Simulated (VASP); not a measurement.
# Nb (Fm-3m) in VASP: a series of runs

The runs below take Nb through single point, with PBE.

All numbers are computed with VASP 6.6.1; they aren't measurements. Logs are shortened: lines on timing, memory, paths and dates and some standing lists are left out, and cuts for length are marked.

### Step 1. The cell of the first run

The structure is cubic, space group Fm-3m (No. 225). Conventional cell: a = 4.218 Å, b = 4.218 Å, c = 4.218 Å, α = 90.00°, β = 90.00°, γ = 90.00°. Within 3.9 Å of Nb (site symmetry m-3m) lie 12 Nb at 2.98 Å.

This isn't the form of Nb at room conditions, which is bcc.

### Step 2. Single point, PBE (18.76 Å³/atom)

Contents of INCAR:

```
ALGO = Normal ; EDIFF = 1E-6
ENCUT = 500 ; GGA = PE
GGA_COMPAT = F ; ISIF = 2
ISMEAR = 0 ; LASPH = T
LCHARG = T ; LELF = T
LREAL = F ; LVHAR = T
LWAVE = F ; NBANDS = 12
NELM = 120 ; PREC = Accurate
SIGMA = 0.05
```

Contents of KPOINTS:

```
k-points
0
Gamma
  18 18 18
```

Contents of POSCAR:

```
Nb
1.0
    0.0000000000      2.1089154992      2.1089154992
    2.1089154992      0.0000000000      2.1089154992
    2.1089154992      2.1089154992      0.0000000000
Nb
1
Direct
    0.0000000000      0.0000000000      0.0000000000
```

Potentials or basis: VASP PAW PBE potentials, release 64 (Nb_sv).

Run with:

```console
$ cat potpaw_PBE.64/Nb_sv/POTCAR > POTCAR
$ mpirun -np 1 vasp_std > vasp.out
```

OUTCAR:

```text
EDIFF = 1E-6
   ENCUT = 500
   GGA = PE
   ISIF = 2
   ISMEAR = 0
   LASPH = T
   LREAL = F
   NELM = 120
   PREC = Accurate

 ion  position               nearest neighbor table
   1  0.000  0.000  0.000-

  LATTYP: Found a face centered cubic cell.
 ALAT       =     4.2178309984

  Lattice vectors:

 A1 = (   0.0000000000,   2.1089154992,   2.1089154992)
 A2 = (   2.1089154992,   0.0000000000,   2.1089154992)
 A3 = (   2.1089154992,   2.1089154992,   0.0000000000)

Analysis of symmetry for initial positions (statically):
=====================================================================
 Subroutine PRICEL returns:
 Original cell was already a primitive cell.

 Routine SETGRP: Setting up the symmetry group for a
 face centered cubic supercell.

 Subroutine GETGRP returns: Found 48 space group operations
 (whereof 48 operations were pure point group operations)
 out of a pool of 48 trial point group operations.

The static configuration has the point symmetry O_h .

Analysis of symmetry for dynamics (positions and initial velocities):
=====================================================================
 Subroutine PRICEL returns:
 Original cell was already a primitive cell.

 Routine SETGRP: Setting up the symmetry group for a
 face centered cubic supercell.

 Subroutine GETGRP returns: Found 48 space group operations
 (whereof 48 operations were pure point group operations)
 out of a pool of 48 trial point group operations.

The dynamic configuration has the point symmetry O_h .

 Subroutine INISYM returns: Found 48 space group operations
 (whereof 48 operations are pure point group operations),
 and found     1 'primitive' translations

----------------------------------------------------------------------------------------

                                     Primitive cell

  volume of cell :      18.7589

  direct lattice vectors                    reciprocal lattice vectors
     0.000000000  2.108915499  2.108915499    -0.237088684  0.237088684  0.237088684
     2.108915499  0.000000000  2.108915499     0.237088684 -0.237088684  0.237088684
     2.108915499  2.108915499  0.000000000     0.237088684  0.237088684 -0.237088684

  length of vectors
     2.982456901  2.982456901  2.982456901     0.410649646  0.410649646  0.410649646

  position of ions in fractional coordinates (direct lattice)
     0.000000000  0.000000000  0.000000000

  ion indices of the primitive-cell ions
   primitive index   ion index
                 1           1

----------------------------------------------------------------------------------------

 KPOINTS: k-points

Automatic generation of k-mesh.
 Grid dimensions read from file:
 generate k-points for:   18   18   18

 Generating k-lattice:

  Cartesian coordinates                     Fractional coordinates (reciprocal lattice)
    -0.013171594  0.013171594  0.013171594     0.055555556  0.000000000  0.000000000
     0.013171594 -0.013171594  0.013171594     0.000000000  0.055555556  0.000000000
     0.013171594  0.013171594 -0.013171594     0.000000000  0.000000000  0.055555556

  Length of vectors
     0.022813869  0.022813869  0.022813869

  Shift w.r.t. Gamma in fractional coordinates (k-lattice)
     0.000000000  0.000000000  0.000000000

 Subroutine IBZKPT returns following result:
 ===========================================

 Found    195 irreducible k-points:

 Following reciprocal coordinates:
            Coordinates               Weight
  0.000000  0.000000  0.000000      1.000000
  0.055556  0.000000  0.000000      8.000000
  0.111111  0.000000  0.000000      8.000000
  0.166667  0.000000  0.000000      8.000000
  0.222222  0.000000  0.000000      8.000000
  0.277778  0.000000  0.000000      8.000000
[... 16 lines left out ...]
 -0.277778  0.055556  0.000000     24.000000
 -0.222222  0.055556  0.000000     24.000000
 [... further k-points ...]
   k-points           NKPTS =    195   k-points in BZ     NKDIM =    195   number of bands    NBANDS=     12
   number of dos      NEDOS =    301   number of ions     NIONS =      1
   total plane-waves  NPLWV =  13824
   dimension x,y,z NGX =    24 NGY =   24 NGZ =   24
   dimension x,y,z NGXF=    48 NGYF=   48 NGZF=   48
   ions per type =               1
   NGX,Y,Z   is equivalent  to a cutoff of  13.38, 13.38, 13.38 a.u.
   NGXF,Y,Z  is equivalent  to a cutoff of  26.76, 26.76, 26.76 a.u.
 SYSTEM =  unknown system
   PREC   = accura    normal or accurate (medium, high low for compatibility)
   ISTART =      0    job   : 0-new  1-cont  2-samecut
   ICHARG =      2    charge: 1-file 2-atom 10-const
   ISPIN  =      1    spin polarized calculation?
   LNONCOLLINEAR =      F non collinear calculations
   LSORBIT =      F    spin-orbit coupling
   LASPH  =      T    aspherical Exc in radial PAW
   ENCUT  =  500.0 eV  36.75 Ry    6.06 a.u.   5.44  5.44  5.44*2*pi/ulx,y,z
   NELM   =    120;   NELMIN=  2; NELMDL= -5     # of ELM steps
   EDIFF  = 0.1E-05   stopping-criterion for ELM
   LREAL  =      F    real-space projection
   EDIFFG = 0.1E-04   stopping-criterion for IOM
   NSW    =      0    number of steps for IOM
   IBRION =     -1    ionic relax: 0-MD 1-quasi-New 2-CG
   NFREE  =      0    steps in history (QN), initial steepest desc. (CG)
   ISIF   =      2    stress and relaxation
   ISYM   =      2    0-nonsym 1-usesym 2-fastsym
   POTIM  = 0.5000    time-step for ionic-motion
   TEBEG  =    0.0;   TEEND  =   0.0 temperature during run
   PSTRESS=    0.0 pullay stress
   NELECT =      13.0000    total number of electrons
   NUPDOWN=      -1.0000    fix difference up-down
   EMIN   =  10.00;   EMAX   =-10.00  energy-range for DOS
   EFERMI =   0.00;   METHOD = LEGACY
   ISMEAR =     0;   SIGMA  =   0.05  broadening in eV -4-tet -1-fermi 0-gaus
   EFERMI_NEDOS =   21; number of points for ismear=-14 and -15
   IALGO  =     38    algorithm
   IMIX   =      4    mixing-type and parameters
     AMIX     =   0.40;   BMIX     =  1.00
     AMIX_MAG =   1.60;   BMIX_MAG =  1.00
  volume/ion in A,a.u.               =      18.76       126.59
  Fermi-wavevector in a.u.,A,eV,Ry     =   1.448728  2.737698 28.556071  2.098812
  Thomas-Fermi vector in A             =   2.566536
   LORBIT       =      0    0 simple, 1 ext, 2 COOP (PROOUT), +10 PAW based schemes
   GGA     = PE    functional components
   LHFCALC =     F    Hartree Fock is set to
   AEXX    =    0.0000 exact exchange contribution
   IVDW    =     0    specifies the selected vdW correction
   LEPSILON=     F    determine dielectric tensor
   LRPA    =     F    only Hartree local field effects (RPA)
 non-spin polarized calculation
 Gauss-broadening in eV      SIGMA  =   0.05
  energy-cutoff  :      500.00
  volume of cell :       18.76
 maximum number of plane-waves:       531
 NGX is ok and might be reduce to    24

 number of electron      13.0000001 magnetization

 Free energy of the ion-electron system (eV)
  ---------------------------------------------------
  ext. energy  EPLUGINS =         0.00000000
  ---------------------------------------------------
  free energy    TOTEN  =        -9.89551798 eV

  energy without entropy =       -9.89406162  energy(sigma->0) =       -9.89478980

 E-fermi :  10.9793     XC(G=0): -12.2949

 val. band max:       10.9513579083   @ k =   0.4444   0.3333   0.1111
 cond. band min:      10.9832464988   @ k =   0.0556   0.0000   0.0000
 fundamental gap:      0.0318885904
 Fermi energy:        10.9793402455

 k-point     1 :       0.0000    0.0000    0.0000
  band No.  band energies     occupation
      1     -43.8246      2.00000
      2     -19.2110      2.00000
      3     -19.2110      2.00000
      4     -19.2110      2.00000
      5       4.7450      2.00000
      6      11.0741      0.00735
      7      11.0741      0.00735
      8      11.0741      0.00735
      9      13.6690      0.00000
     10      13.6690      0.00000
     11      22.7922      0.00000
     12      27.5723      0.00000

 k-point     2 :       0.0556    0.0000    0.0000
  band No.  band energies     occupation
      1     -43.8188      2.00000
      2     -19.2492      2.00000
      3     -19.2157      2.00000
      4     -19.2157      2.00000
      5       4.8610      2.00000
      6      10.9832      0.91202
      7      11.1280      0.00003
      8      11.1280      0.00003
      9      13.6209      0.00000
     10      13.6209      0.00000
     11      23.0263      0.00000
     12      27.0584      0.00000

 k-point     3 :       0.1111    0.0000    0.0000
  band No.  band energies     occupation
      1     -43.8023      2.00000
      2     -19.3585      2.00000
      3     -19.2293      2.00000
      4     -19.2293      2.00000
      5       5.1935      2.00000
      6      10.7492      2.00000
      7      11.2679      0.00000
      8      11.2679      0.00000
      9      13.5111      0.00000
     10      13.5111      0.00000
     11      23.6578      0.00000
     12      26.0460      0.00000

 k-point     4 :       0.1667    0.0000    0.0000
  band No.  band energies     occupation
      1     -43.7769      2.00000
      2     -19.5233      2.00000
      3     -19.2500      2.00000
      4     -19.2500      2.00000
      5       5.6960      2.00000
      6      10.4718      2.00000
      7      11.4220      0.00000
      8      11.4220      0.00000
      9      13.4460      0.00000
     10      13.4460      0.00000
     11      24.2568      0.00000
     12      25.3046      0.00000

 k-point     5 :       0.2222    0.0000    0.0000
  band No.  band energies     occupation
      1     -43.7455      2.00000
      2     -19.7213      2.00000
      3     -19.2753      2.00000
      4     -19.2753      2.00000
      5       6.2749      2.00000
      6      10.2863      2.00000
      7      11.4750      0.00000
      8      11.4750      0.00000
      9      13.5729      0.00000
     10      13.5729      0.00000
     11      23.6702      0.00000
     12      25.8424      0.00000
[... 228 lines left out ...]
      1     -43.6445      2.00000
      2     -20.2979      2.00000
      3     -19.3886      2.00000
      4     -19.3488      2.00000
      5       7.2532      2.00000
      6      10.8719      1.99762
      7      11.0650      0.01535
      8      11.5454      0.00000
      9      14.9433      0.00000
     10      15.6632      0.00000
     11      21.7434      0.00000
     12      23.6931      0.00000

 k-point    22 :      -0.3333    0.0556    0.0000
  band No.  band energies     occupation
      1     -43.6676      2.00000
      2     -20.1659      2.00000
      3     -19.3742      2.00000
      4     -19.3258      2.00000
      5       7.2119      2.00000
      6      10.8457      1.99984
      7      11.0714      0.00923
      8      11.2127      0.00000
      9      14.3325      0.00000
     10      15.1784      0.00000
     11      22.2174      0.00000
     12      24.8918      0.00000

 k-point    23 :      -0.2778    0.0556    0.0000
  band No.  band energies     occupation
      1     -43.6975      2.00000
      2     -19.9914      2.00000
      3     -19.3519      2.00000
      4     -19.2989      2.00000
      5       7.0012      2.00000
      6      10.3455      2.00000
      7      11.2583      0.00000
      8      11.3974      0.00000
      9      13.7272      0.00000
     10      14.6147      0.00000
     11      22.8336      0.00000
     12      25.9766      0.00000

 k-point    24 :      -0.2222    0.0556    0.0000
  band No.  band energies     occupation
      1     -43.7305      2.00000
      2     -19.7940      2.00000
      3     -19.3242      2.00000
      4     -19.2715      2.00000
      5       6.5548      2.00000
      6      10.1786      2.00000
      7      11.4229      0.00000
      8      11.5429      0.00000
      9      13.2689      0.00000
     10      14.1166      0.00000
     11      23.5882      0.00000
     12      26.1196      0.00000

 [... further k-points ...]

------------------------ aborting loop because EDIFF is reached ----------------------------------------

  FORCE on cell =-STRESS in cart. coord.  units (eV):
  Direction    XX          YY          ZZ          XY          YZ          ZX
  --------------------------------------------------------------------------------------
  -------------------------------------------------------------------------------------
  Total       -0.0384445     -0.0384445     -0.0384445     -0.0000000     -0.0000000      0.0000000
  in kB       -3.2834994     -3.2834994     -3.2834994     -0.0000000     -0.0000000      0.0000000
  external PRESSURE =      -3.2834994 kB  Pullay stress =       0.0000000 kB

 VOLUME and BASIS-vectors are now :
 -----------------------------------------------------------------------------
  energy-cutoff  :      500.00
  volume of cell :       18.76
      direct lattice vectors                 reciprocal lattice vectors
     0.000000000  2.108915499  2.108915499    -0.237088684  0.237088684  0.237088684
     2.108915499  0.000000000  2.108915499     0.237088684 -0.237088684  0.237088684
     2.108915499  2.108915499  0.000000000     0.237088684  0.237088684 -0.237088684

 POSITION                                       TOTAL-FORCE (eV/Angst)
 -----------------------------------------------------------------------------------
      0.00000      0.00000      0.00000         0.000000      0.000000      0.000000
 -----------------------------------------------------------------------------------
    total drift:                               -0.000000      0.000000     -0.000000

  FREE ENERGIE OF THE ION-ELECTRON SYSTEM (eV)
  ---------------------------------------------------
  free  energy   TOTEN  =        -9.8955179809 eV

  energy  without entropy=       -9.8940616157  energy(sigma->0) =       -9.89478980
```

Wall time 24 s (1 thread of Intel Xeon (Emerald Rapids), shared host); peak memory 0.17 GiB.

Results:

```
Free energy            : -9.8955 eV
Pressure               : -0.3 GPa
Band gap on the k mesh : zero (an odd number of electrons rules out a gap without spin polarisation)
```

### Step 3. Single point, PBE (18.89 Å³/atom)

This run uses another cell than the first one, of 18.89 Å³/atom.

Contents of INCAR:

```
PREC     = Accurate       # precision mode
ENCUT    = 500            # plane-wave cutoff, eV
EDIFF    = 1E-6           # SCF threshold, eV
ISMEAR   = 0              # smearing method
SIGMA    = 0.05           # smearing width, eV
LREAL    = F              # projectors in reciprocal space
LASPH    = T              # aspherical terms in the spheres
NELM     = 120            # most SCF steps
ALGO     = Normal         # electronic algorithm
ISIF     = 2              # what is computed and relaxed
LWAVE    = F              # write WAVECAR
LCHARG   = F              # write CHGCAR
GGA      = PE             # functional
NBANDS   = 12             # bands
GGA_COMPAT= F
```

Contents of KPOINTS:

```
regular mesh
0
Gamma
  18 18 18
```

Contents of POSCAR:

```
Nb
1.0
    0.0000000000      2.1138528954      2.1138528954
    2.1138528954      0.0000000000      2.1138528954
    2.1138528954      2.1138528954      0.0000000000
Nb
1
Direct
    0.0000000000      0.0000000000      0.0000000000
```

Potentials or basis: VASP PAW PBE potentials, release 64 (Nb_sv).

Run with:

```console
$ cat potpaw_PBE.64/Nb_sv/POTCAR > POTCAR
$ mpirun -np 1 vasp_std > vasp.out
```

Wall time 18 s (1 thread of Intel Xeon (Emerald Rapids), shared host); peak memory 0.17 GiB.

It converged, with:

| Item | Value |
| --- | --- |
| Free energy | -9.8949 eV |
| Pressure | -1.5 GPa |
| Band gap on the k mesh | zero (an odd number of electrons rules out a gap without spin polarisation) |

Levels at points of the mesh, in eV from the Fermi level:
```tsv
k point	band 3	band 4	band 5	band 6	band 7	band 8	band 9	band 10
(0.00, 0.00, 0.00)	-30.21	-30.21	-6.22	0.10	0.10	0.10	2.67	2.67
(0.50, 0.00, 0.00)	-30.36	-30.36	-3.82	-0.08	-0.08	1.34	4.61	4.61
(0.50, 0.50, 0.00)	-30.62	-30.62	-4.02	-3.29	3.54	4.59	5.16	5.16
```

The gap in the log of VASP goes by the Fermi energy; the results here count the filled bands.